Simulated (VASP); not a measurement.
# Cl (Fm-3m) in VASP: single point with PBE

Aim: the single point of Cl with PBE.

Everything below comes from runs of VASP 6.6.1. Logs are shortened: lines on timing, memory, paths and dates and some standing lists are left out, and cuts for length are marked.

**1. The cell of the first run**

It takes space group Fm-3m (No. 225, cubic). Conventional cell: a = 3.914 Å, b = 3.914 Å, c = 3.914 Å, α = 90.00°, β = 90.00°, γ = 90.00°. Within 3.6 Å of Cl (site symmetry m-3m) lie 12 Cl at 2.77 Å.

**2. Single point, PBE**

Contents of INCAR:

```
ALGO = Normal
EDIFF = 1E-6
ENCUT = 500
GGA = PE
GGA_COMPAT = False
ISIF = 2
ISMEAR = -1
LASPH = True
LCHARG = False
LREAL = False
LWAVE = False
NBANDS = 10
NELM = 120
PREC = Accurate
SIGMA = 0.05
```

Contents of KPOINTS:

```
k-points
0
Gamma
  17 17 17
```

Contents of POSCAR:

```
Cl
1.0
    0.0000000000      1.9570161550      1.9570161550
    1.9570161550      0.0000000000      1.9570161550
    1.9570161550      1.9570161550      0.0000000000
Cl
1
Direct
    0.0000000000      0.0000000000      0.0000000000
```

Potentials or basis: VASP PAW PBE potentials, release 64 (Cl).

Run with:

```bash
$ cat potpaw_PBE.64/Cl/POTCAR > POTCAR
$ mpirun -np 1 vasp_std > vasp.out
```

OUTCAR:

```text
EDIFF = 1E-6
   ENCUT = 500
   GGA = PE
   ISIF = 2
   ISMEAR = -1
   LASPH = True
   LREAL = False
   NELM = 120
   PREC = Accurate

 ion  position               nearest neighbor table
   1  0.000  0.000  0.000-

  LATTYP: Found a face centered cubic cell.
 ALAT       =     3.9140323100

  Lattice vectors:

 A1 = (   0.0000000000,   1.9570161550,   1.9570161550)
 A2 = (   1.9570161550,   0.0000000000,   1.9570161550)
 A3 = (   1.9570161550,   1.9570161550,   0.0000000000)

Analysis of symmetry for initial positions (statically):
=====================================================================
 Subroutine PRICEL returns:
 Original cell was already a primitive cell.

 Routine SETGRP: Setting up the symmetry group for a
 face centered cubic supercell.

 Subroutine GETGRP returns: Found 48 space group operations
 (whereof 48 operations were pure point group operations)
 out of a pool of 48 trial point group operations.

The static configuration has the point symmetry O_h .

Analysis of symmetry for dynamics (positions and initial velocities):
=====================================================================
 Subroutine PRICEL returns:
 Original cell was already a primitive cell.

 Routine SETGRP: Setting up the symmetry group for a
 face centered cubic supercell.

 Subroutine GETGRP returns: Found 48 space group operations
 (whereof 48 operations were pure point group operations)
 out of a pool of 48 trial point group operations.

The dynamic configuration has the point symmetry O_h .

 Subroutine INISYM returns: Found 48 space group operations
 (whereof 48 operations are pure point group operations),
 and found     1 'primitive' translations

----------------------------------------------------------------------------------------

                                     Primitive cell

  volume of cell :      14.9904

  direct lattice vectors                    reciprocal lattice vectors
     0.000000000  1.957016155  1.957016155    -0.255490993  0.255490993  0.255490993
     1.957016155  0.000000000  1.957016155     0.255490993 -0.255490993  0.255490993
     1.957016155  1.957016155  0.000000000     0.255490993  0.255490993 -0.255490993

  length of vectors
     2.767638788  2.767638788  2.767638788     0.442523380  0.442523380  0.442523380

  position of ions in fractional coordinates (direct lattice)
     0.000000000  0.000000000  0.000000000

  ion indices of the primitive-cell ions
   primitive index   ion index
                 1           1

----------------------------------------------------------------------------------------

 KPOINTS: k-points

Automatic generation of k-mesh.
 Grid dimensions read from file:
 generate k-points for:   17   17   17

 Generating k-lattice:

  Cartesian coordinates                     Fractional coordinates (reciprocal lattice)
    -0.015028882  0.015028882  0.015028882     0.058823529  0.000000000  0.000000000
     0.015028882 -0.015028882  0.015028882     0.000000000  0.058823529  0.000000000
     0.015028882  0.015028882 -0.015028882     0.000000000  0.000000000  0.058823529

  Length of vectors
     0.026030787  0.026030787  0.026030787

  Shift w.r.t. Gamma in fractional coordinates (k-lattice)
     0.000000000  0.000000000  0.000000000

 Subroutine IBZKPT returns following result:
 ===========================================

 Found    165 irreducible k-points:

 Following reciprocal coordinates:
            Coordinates               Weight
  0.000000  0.000000  0.000000      1.000000
  0.058824  0.000000  0.000000      8.000000
  0.117647  0.000000  0.000000      8.000000
  0.176471  0.000000  0.000000      8.000000
  0.235294  0.000000  0.000000      8.000000
  0.294118  0.000000  0.000000      8.000000
[... 16 lines left out ...]
 -0.176471  0.058824  0.000000     24.000000
 -0.117647  0.058824  0.000000     24.000000
 [... further k-points ...]
   k-points           NKPTS =    165   k-points in BZ     NKDIM =    165   number of bands    NBANDS=     10
   number of dos      NEDOS =    301   number of ions     NIONS =      1
   total plane-waves  NPLWV =   8000
   dimension x,y,z NGX =    20 NGY =   20 NGZ =   20
   dimension x,y,z NGXF=    40 NGYF=   40 NGZF=   40
   ions per type =               1
   NGX,Y,Z   is equivalent  to a cutoff of  12.01, 12.01, 12.01 a.u.
   NGXF,Y,Z  is equivalent  to a cutoff of  24.03, 24.03, 24.03 a.u.
 SYSTEM =  unknown system
   PREC   = accura    normal or accurate (medium, high low for compatibility)
   ISTART =      0    job   : 0-new  1-cont  2-samecut
   ICHARG =      2    charge: 1-file 2-atom 10-const
   ISPIN  =      1    spin polarized calculation?
   LNONCOLLINEAR =      F non collinear calculations
   LSORBIT =      F    spin-orbit coupling
   LASPH  =      T    aspherical Exc in radial PAW
   ENCUT  =  500.0 eV  36.75 Ry    6.06 a.u.   5.05  5.05  5.05*2*pi/ulx,y,z
   NELM   =    120;   NELMIN=  2; NELMDL= -5     # of ELM steps
   EDIFF  = 0.1E-05   stopping-criterion for ELM
   LREAL  =      F    real-space projection
   EDIFFG = 0.1E-04   stopping-criterion for IOM
   NSW    =      0    number of steps for IOM
   IBRION =     -1    ionic relax: 0-MD 1-quasi-New 2-CG
   NFREE  =      0    steps in history (QN), initial steepest desc. (CG)
   ISIF   =      2    stress and relaxation
   ISYM   =      2    0-nonsym 1-usesym 2-fastsym
   POTIM  = 0.5000    time-step for ionic-motion
   TEBEG  =    0.0;   TEEND  =   0.0 temperature during run
   PSTRESS=    0.0 pullay stress
   NELECT =       7.0000    total number of electrons
   NUPDOWN=      -1.0000    fix difference up-down
   EMIN   =  10.00;   EMAX   =-10.00  energy-range for DOS
   EFERMI =   0.00;   METHOD = LEGACY
   ISMEAR =    -1;   SIGMA  =   0.05  broadening in eV -4-tet -1-fermi 0-gaus
   EFERMI_NEDOS =   21; number of points for ismear=-14 and -15
   IALGO  =     38    algorithm
   IMIX   =      4    mixing-type and parameters
     AMIX     =   0.40;   BMIX     =  1.00
     AMIX_MAG =   1.60;   BMIX_MAG =  1.00
  volume/ion in A,a.u.               =      14.99       101.16
  Fermi-wavevector in a.u.,A,eV,Ry     =   1.270096  2.400133 21.948143  1.613143
  Thomas-Fermi vector in A             =   2.403101
   LORBIT       =      0    0 simple, 1 ext, 2 COOP (PROOUT), +10 PAW based schemes
   GGA     = PE    functional components
   LHFCALC =     F    Hartree Fock is set to
   AEXX    =    0.0000 exact exchange contribution
   IVDW    =     0    specifies the selected vdW correction
   LEPSILON=     F    determine dielectric tensor
   LRPA    =     F    only Hartree local field effects (RPA)
 non-spin polarized calculation
  energy-cutoff  :      500.00
  volume of cell :       14.99
 maximum number of plane-waves:       390
   NGX =  9   NGY =  9   NGZ =  9

 number of electron       7.0000001 magnetization

 Free energy of the ion-electron system (eV)
  ---------------------------------------------------
  ext. energy  EPLUGINS =         0.00000000
  ---------------------------------------------------
  free energy    TOTEN  =        -0.57028925 eV

  energy without entropy =       -0.56216025  energy(sigma->0) =       -0.56622475

 E-fermi :   6.4860     XC(G=0): -11.3361

 val. band max:        6.4801899246   @ k =   0.2941   0.2353   0.0588
 cond. band min:       6.4932802903   @ k =   0.4118   0.1176   0.0000
 fundamental gap:      0.0130903657
 Fermi energy:         6.4860160099

 k-point     1 :       0.0000    0.0000    0.0000
  band No.  band energies     occupation
      1     -11.8028      2.00000
      2       7.9686      0.00000
      3       7.9686      0.00000
      4       7.9686      0.00000
      5      19.6934      0.00000
      6      20.3162      0.00000
      7      20.3162      0.00000
      8      20.3162      0.00000
      9      25.5749      0.00000
     10      25.5749      0.00000

 k-point     2 :       0.0588    0.0000    0.0000
  band No.  band energies     occupation
      1     -11.7281      2.00000
      2       7.5893      0.00000
      3       7.9241      0.00000
      4       7.9241      0.00000
      5      19.8167      0.00000
      6      20.2581      0.00000
      7      20.4425      0.00000
      8      20.4425      0.00000
      9      25.3366      0.00000
     10      25.3366      0.00000

 k-point     3 :       0.1176    0.0000    0.0000
  band No.  band energies     occupation
      1     -11.5061      2.00000
      2       6.5833      0.25014
      3       7.8020      0.00000
      4       7.8020      0.00000
      5      19.3031      0.00000
      6      20.7574      0.00000
      7      20.7574      0.00000
      8      21.0335      0.00000
      9      24.8352      0.00000
     10      24.8352      0.00000

 k-point     4 :       0.1765    0.0000    0.0000
  band No.  band energies     occupation
      1     -11.1447      2.00000
      2       5.2084      2.00000
      3       7.6283      0.00000
      4       7.6283      0.00000
      5      18.5978      0.00000
      6      21.0285      0.00000
      7      21.0285      0.00000
      8      22.2393      0.00000
      9      24.5417      0.00000
     10      24.5417      0.00000
[... 222 lines left out ...]
 k-point    22 :      -0.2353    0.0588    0.0000
  band No.  band energies     occupation
      1     -10.4133      2.00000
      2       3.1906      2.00000
      3       6.8660      0.00100
      4       7.5335      0.00000
      5      17.9979      0.00000
      6      20.7671      0.00000
      7      20.8419      0.00000
      8      23.3244      0.00000
      9      24.2261      0.00000
     10      26.8360      0.00000

 k-point    23 :      -0.1765    0.0588    0.0000
  band No.  band energies     occupation
      1     -10.9322      2.00000
      2       4.6896      2.00000
      3       7.0911      0.00001
      4       7.7255      0.00000
      5      18.5662      0.00000
      6      20.9825      0.00000
      7      21.0736      0.00000
      8      22.3699      0.00000
      9      23.6482      0.00000
     10      25.8181      0.00000

 k-point    24 :      -0.1176    0.0588    0.0000
  band No.  band energies     occupation
      1     -11.3356      2.00000
      2       6.0752      1.99946
      3       7.3520      0.00000
      4       7.8726      0.00000
      5      19.2077      0.00000
      6      20.5778      0.00000
      7      20.8598      0.00000
      8      21.7323      0.00000
      9      23.9233      0.00000
     10      25.3619      0.00000

 [... further k-points ...]

------------------------ aborting loop because EDIFF is reached ----------------------------------------

  FORCE on cell =-STRESS in cart. coord.  units (eV):
  Direction    XX          YY          ZZ          XY          YZ          ZX
  --------------------------------------------------------------------------------------
  -------------------------------------------------------------------------------------
  Total        2.4040324      2.4040324      2.4040324      0.0000000      0.0000000      0.0000000
  in kB      256.9435219    256.9435219    256.9435219      0.0000000      0.0000000      0.0000000
  external PRESSURE =     256.9435219 kB  Pullay stress =       0.0000000 kB

 VOLUME and BASIS-vectors are now :
 -----------------------------------------------------------------------------
  energy-cutoff  :      500.00
  volume of cell :       14.99
      direct lattice vectors                 reciprocal lattice vectors
     0.000000000  1.957016155  1.957016155    -0.255490993  0.255490993  0.255490993
     1.957016155  0.000000000  1.957016155     0.255490993 -0.255490993  0.255490993
     1.957016155  1.957016155  0.000000000     0.255490993  0.255490993 -0.255490993

 POSITION                                       TOTAL-FORCE (eV/Angst)
 -----------------------------------------------------------------------------------
      0.00000      0.00000      0.00000        -0.000000     -0.000000      0.000000
 -----------------------------------------------------------------------------------
    total drift:                               -0.000000      0.000000     -0.000000

  FREE ENERGIE OF THE ION-ELECTRON SYSTEM (eV)
  ---------------------------------------------------
  free  energy   TOTEN  =        -0.5702892539 eV

  energy  without entropy=       -0.5621602452  energy(sigma->0) =       -0.56622475
```

Wall time 17 s (1 thread of Intel Xeon 8481C, shared host); peak memory 0.13 GiB.

What came out:

* Free energy: -0.5703 eV
* Pressure: 25.7 GPa
* Band gap on the k mesh: zero (an odd number of electrons rules out a gap without spin polarisation)

Levels at points of the mesh, in eV from the Fermi level:
| k point | band 1 | band 2 | band 3 | band 4 | band 5 | band 6 | band 7 | band 8 |
| --- | --- | --- | --- | --- | --- | --- | --- | --- |
| (0.00, 0.00, 0.00) | -18.29 | 1.48 | 1.48 | 1.48 | 13.21 | 13.83 | 13.83 | 13.83 |

Caveat: the cell stands under pressure; an odd number of electrons without spin polarisation forces a metal; a magnetic or distorted state may lie lower.
